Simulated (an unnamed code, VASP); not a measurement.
One calculation of B3C2Br, two programs

INCAR

```
PREC = Accurate
ENCUT = 600
EDIFF = 1E-6
ISMEAR = 0
SIGMA = 0.1
LREAL = False
LASPH = True
NELM = 80
ALGO = Fast
ISIF = 3
LWAVE = False
LCHARG = False
GGA = PE
IBRION = 2
NSW = 100
EDIFFG = -0.01
```

The input KPOINTS:

```
regular mesh
0
Gamma
  18 18 4
```

POSCAR

```
B3C2Br
1.0
    2.7360057003      0.0000000000      0.0000000000
   -1.3680028501      2.3694504413      0.0000000000
    0.0000000000      0.0000000000     10.9424724781
B C Br
3 2 1
Direct
    0.6666666667      0.3333333333      0.3585667477
    0.3333333333      0.6666666667      0.6414332523
    0.0000000000      0.0000000000      0.5000000000
    0.6666666667      0.3333333333      0.6367468666
    0.3333333333      0.6666666667      0.3632531334
    0.0000000000      0.0000000000      0.0000000000
```

Input for the unnamed code:

```yaml
crystal:
  lattice:
    - [2.7360057003, 0.0, 0.0]
    - [-1.3680028501, 2.3694504413, 0.0]
    - [0.0, 0.0, 10.9424724781]
  atoms:
    - { symbol: B, position: [0.6666666667, 0.3333333333, 0.3585667477] }
    - { symbol: B, position: [0.3333333333, 0.6666666667, 0.6414332523] }
    - { symbol: B, position: [0.0, 0.0, 0.5] }
    - { symbol: C, position: [0.6666666667, 0.3333333333, 0.6367468666] }
    - { symbol: C, position: [0.3333333333, 0.6666666667, 0.3632531334] }
    - { symbol: Br, position: [0.0, 0.0, 0.0] }
basis:
  ecutwfc: 420
kpoints:
  mp_grid: { grid: [18, 18, 4] }
hamiltonian:
  xc: pbe
scf:
  occupations: { method: gaussian, width: 0.1 }
output:
  forces: true
  stress: true
  eigenvalues: true
relax:
  adjacent_minimum: "off"
  f_tol: 0.01
  max_steps: 80
  cell: { stress_tol: 0.05 }
```

Change from the starting cell: species swapped into the Li3LaBi2 type (P-3m1, No. 164).

Alike in both runs: task relaxation of cell and atoms; functional PBE; k mesh 18 × 18 × 4; occupations gaussian, width 0.1 eV; no spin polarisation.

```csv
,VASP,unnamed code
version,VASP 6.6.1,unnamed code
potentials or method,"VASP PAW PBE potentials, release 64 (B, C, Br)","scalar-relativistic, plane waves, PAW"
plane-wave cutoff (eV),600,420
valence electrons in the cell,24,24
```

|  | VASP | unnamed code | unnamed code less VASP |
| --- | --- | --- | --- |
| gap on the k mesh at the Fermi level, each at its own relaxed structure (eV) | none | none | - |
| relaxed volume (Å³/atom) | 12.18 | 12.52 | +0.333 |
| relaxed length of the cell vector where the two differ most in proportion (Å) | 11.249 | 11.554 | +0.3051 |

A gap of «none» marks a metal or a gap that the smearing closes.

How long it took:

|  | unnamed code | VASP |
| --- | --- | --- |
| wall time | 114 s | not given |
| run on | 1 thread | 1 core |
| processor | Arm Neoverse V2 | virtual AMD Turin |
| launch command | `dft run input.yaml --threads 1 --pin off --max-ram 2560MiB --backend cpu --events-out ev --progress --plain --runs-dir out` | `mpirun -np 1 vasp_std > vasp.out` |

Each time is that of a single run on a shared host, so it is rough. The unnamed code's time covers its whole relaxation, of 13 steps. The unnamed code was a development build.
